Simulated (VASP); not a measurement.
# Ag (Fm-3m) in VASP: single point with PBE

Aim: the single point of Ag with PBE.

Everything below comes from runs of VASP 6.6.1. Logs are shortened: lines on timing, memory, paths and dates and some standing lists are left out, and cuts for length are marked.

## 1. The cell of the first run

The structure is cubic, space group Fm-3m (No. 225). Conventional cell: a = 4.086 Å, b = 4.086 Å, c = 4.086 Å, α = 90.00°, β = 90.00°, γ = 90.00°. Within 3.8 Å of Ag (site symmetry m-3m) lie 12 Ag at 2.89 Å.

## 2. Single point, PBE

INCAR

```
SYSTEM = Ag
PREC = Accurate
ENCUT = 500
EDIFF = 1E-6
ISMEAR = 0
SIGMA = 0.1
LREAL = .FALSE.
LASPH = .TRUE.
NELM = 120
ALGO = Normal
ISIF = 2
LWAVE = .FALSE.
LCHARG = .FALSE.
GGA = PE
NBANDS = 12
GGA_COMPAT = .FALSE.
```

KPOINTS

```
Automatic mesh
0
G
  8 8 8
  0 0 0
```

POSCAR

```
Ag
1.0
    0.0000000000     -2.0431000000     -2.0431000000
    2.0431000000      0.0000000000     -2.0431000000
    2.0431000000     -2.0431000000      0.0000000000
Ag
1
Direct
    0.0000000000      0.0000000000      0.0000000000
```

Potentials or basis: VASP PAW PBE potentials, release 64 (Ag).

Launch:

```bash
$ cat potpaw_PBE.64/Ag/POTCAR > POTCAR
$ mpirun -np 1 vasp_std > vasp.out
```

OUTCAR:

```text
SYSTEM = Ag
   PREC = Accurate
   ENCUT = 500
   EDIFF = 1E-6
   ISMEAR = 0
   LREAL = .FALSE.
   LASPH = .TRUE.
   NELM = 120
   ISIF = 2
   GGA = PE

 ion  position               nearest neighbor table
   1  0.000  0.000  0.000-

  LATTYP: Found a face centered cubic cell.
 ALAT       =     4.0862000000

  Lattice vectors:

 A1 = (   0.0000000000,  -2.0431000000,  -2.0431000000)
 A2 = (   2.0431000000,   0.0000000000,  -2.0431000000)
 A3 = (   2.0431000000,  -2.0431000000,   0.0000000000)

Analysis of symmetry for initial positions (statically):
=====================================================================
 Subroutine PRICEL returns:
 Original cell was already a primitive cell.

 Routine SETGRP: Setting up the symmetry group for a
 face centered cubic supercell.

 Subroutine GETGRP returns: Found 48 space group operations
 (whereof 48 operations were pure point group operations)
 out of a pool of 48 trial point group operations.

The static configuration has the point symmetry O_h .

Analysis of symmetry for dynamics (positions and initial velocities):
=====================================================================
 Subroutine PRICEL returns:
 Original cell was already a primitive cell.

 Routine SETGRP: Setting up the symmetry group for a
 face centered cubic supercell.

 Subroutine GETGRP returns: Found 48 space group operations
 (whereof 48 operations were pure point group operations)
 out of a pool of 48 trial point group operations.

The dynamic configuration has the point symmetry O_h .

 Subroutine INISYM returns: Found 48 space group operations
 (whereof 48 operations are pure point group operations),
 and found     1 'primitive' translations

----------------------------------------------------------------------------------------

                                     Primitive cell

  volume of cell :      17.0569

  direct lattice vectors                    reciprocal lattice vectors
     0.000000000 -2.043100000 -2.043100000    -0.244726151 -0.244726151 -0.244726151
     2.043100000  0.000000000 -2.043100000     0.244726151  0.244726151 -0.244726151
     2.043100000 -2.043100000  0.000000000     0.244726151 -0.244726151  0.244726151

  length of vectors
     2.889379729  2.889379729  2.889379729     0.423878128  0.423878128  0.423878128

  position of ions in fractional coordinates (direct lattice)
     0.000000000  0.000000000  0.000000000

  ion indices of the primitive-cell ions
   primitive index   ion index
                 1           1

----------------------------------------------------------------------------------------
[... 82 lines left out ...]
   NUPDOWN=      -1.0000    fix difference up-down
   EMIN   =  10.00;   EMAX   =-10.00  energy-range for DOS
   EFERMI =   0.00;   METHOD = LEGACY
   ISMEAR =     0;   SIGMA  =   0.10  broadening in eV -4-tet -1-fermi 0-gaus
   EFERMI_NEDOS =   21; number of points for ismear=-14 and -15
   IALGO  =     38    algorithm
   IMIX   =      4    mixing-type and parameters
     AMIX     =   0.40;   BMIX     =  1.00
     AMIX_MAG =   1.60;   BMIX_MAG =  1.00
  volume/ion in A,a.u.               =      17.06       115.11
  Fermi-wavevector in a.u.,A,eV,Ry     =   1.414402  2.672832 27.218893  2.000532
  Thomas-Fermi vector in A             =   2.535948
   LORBIT       =      0    0 simple, 1 ext, 2 COOP (PROOUT), +10 PAW based schemes
   GGA     = PE    functional components
   LHFCALC =     F    Hartree Fock is set to
   AEXX    =    0.0000 exact exchange contribution
   IVDW    =     0    specifies the selected vdW correction
   LEPSILON=     F    determine dielectric tensor
   LRPA    =     F    only Hartree local field effects (RPA)
 non-spin polarized calculation
 Gauss-broadening in eV      SIGMA  =   0.10
  energy-cutoff  :      500.00
  volume of cell :       17.06
 maximum number of plane-waves:       445
 NGX is ok and might be reduce to    24

 number of electron      10.9999999 magnetization

 Free energy of the ion-electron system (eV)
  ---------------------------------------------------
  ext. energy  EPLUGINS =         0.00000000
  ---------------------------------------------------
  free energy    TOTEN  =        -2.67835863 eV

  energy without entropy =       -2.67532039  energy(sigma->0) =       -2.67683951

 E-fermi :   8.2330     XC(G=0): -12.2063

 val. band max:        8.1583516162   @ k =   0.5000   0.2500   0.1250
 cond. band min:       8.6501055692   @ k =   0.5000   0.3750   0.1250
 fundamental gap:      0.4917539530
 Fermi energy:         8.2329639807

 k-point     1 :       0.0000    0.0000    0.0000
  band No.  band energies     occupation
      1       0.6606      2.00000
      2       3.6270      2.00000
      3       3.6270      2.00000
      4       3.6270      2.00000
      5       4.6611      2.00000
      6       4.6611      2.00000
      7      24.4498      0.00000
      8      28.0255      0.00000
      9      28.0255      0.00000
     10      28.0255      0.00000
     11      32.8288      0.00000
     12      33.9724      0.00000
[... 331 lines left out ...]
 k-point    24 :      -0.3750    0.2500    0.1250
  band No.  band energies     occupation
      1       2.6966      2.00000
      2       3.1762      2.00000
      3       4.0602      2.00000
      4       4.2280      2.00000
      5       5.3807      2.00000
      6      10.7168      0.00000
      7      12.3775      0.00000
      8      20.8433      0.00000
      9      21.0045      0.00000
     10      26.9196      0.00000
     11      31.6784      0.00000
     12      35.7276      0.00000

 [... further k-points ...]

------------------------ aborting loop because EDIFF is reached ----------------------------------------

  FORCE on cell =-STRESS in cart. coord.  units (eV):
  Direction    XX          YY          ZZ          XY          YZ          ZX
  --------------------------------------------------------------------------------------
  -------------------------------------------------------------------------------------
  Total        0.5434251      0.5434251      0.5434251     -0.0000000      0.0000000      0.0000000
  in kB       51.0447845     51.0447845     51.0447845     -0.0000000      0.0000000      0.0000000
  external PRESSURE =      51.0447845 kB  Pullay stress =       0.0000000 kB

 VOLUME and BASIS-vectors are now :
 -----------------------------------------------------------------------------
  energy-cutoff  :      500.00
  volume of cell :       17.06
      direct lattice vectors                 reciprocal lattice vectors
     0.000000000 -2.043100000 -2.043100000    -0.244726151 -0.244726151 -0.244726151
     2.043100000  0.000000000 -2.043100000     0.244726151  0.244726151 -0.244726151
     2.043100000 -2.043100000  0.000000000     0.244726151 -0.244726151  0.244726151

 POSITION                                       TOTAL-FORCE (eV/Angst)
 -----------------------------------------------------------------------------------
      0.00000      0.00000      0.00000         0.000000     -0.000000     -0.000000
 -----------------------------------------------------------------------------------
    total drift:                               -0.000000     -0.000000      0.000000

  FREE ENERGIE OF THE ION-ELECTRON SYSTEM (eV)
  ---------------------------------------------------
  free  energy   TOTEN  =        -2.6783586315 eV

  energy  without entropy=       -2.6753203937  energy(sigma->0) =       -2.67683951
```

stdout:

```text
POSCAR found type information on POSCAR Ag
 POSCAR found :  1 types and       1 ions
 scaLAPACK will be used
 LDA part: xc-table for (Slater+PW92), standard interpolation
 POSCAR, INCAR and KPOINTS ok, starting setup
 FFT: planning ... GRIDC
 FFT: planning ... GRID_SOFT
 FFT: planning ... GRID
 WAVECAR not read
 entering main loop
```

Wall time 6.2 s (1 thread of Intel Xeon 8259CL, shared host); peak memory 0.14 GiB.

What came out:

* Free energy: -2.6784 eV
* Pressure: 5.1 GPa
* Band gap on the k mesh: zero (an odd number of electrons rules out a gap without spin polarisation)

Levels at points of the mesh, in eV from the Fermi level:
```csv
k point,band 3,band 4,band 5,band 6,band 7,band 8,band 9,band 10
"(0.00, 0.00, 0.00)",-4.61,-4.61,-3.57,-3.57,16.22,19.79,19.79,19.79
"(0.50, 0.00, 0.00)",-4.63,-2.78,-2.78,-0.21,3.80,15.45,18.06,18.06
"(0.50, 0.50, 0.00)",-2.81,-2.57,-2.57,1.80,6.93,10.86,10.86,17.37
```

Caveat: the cell stands under pressure.

The gap in the log of VASP goes by the Fermi energy; the results here count the filled bands.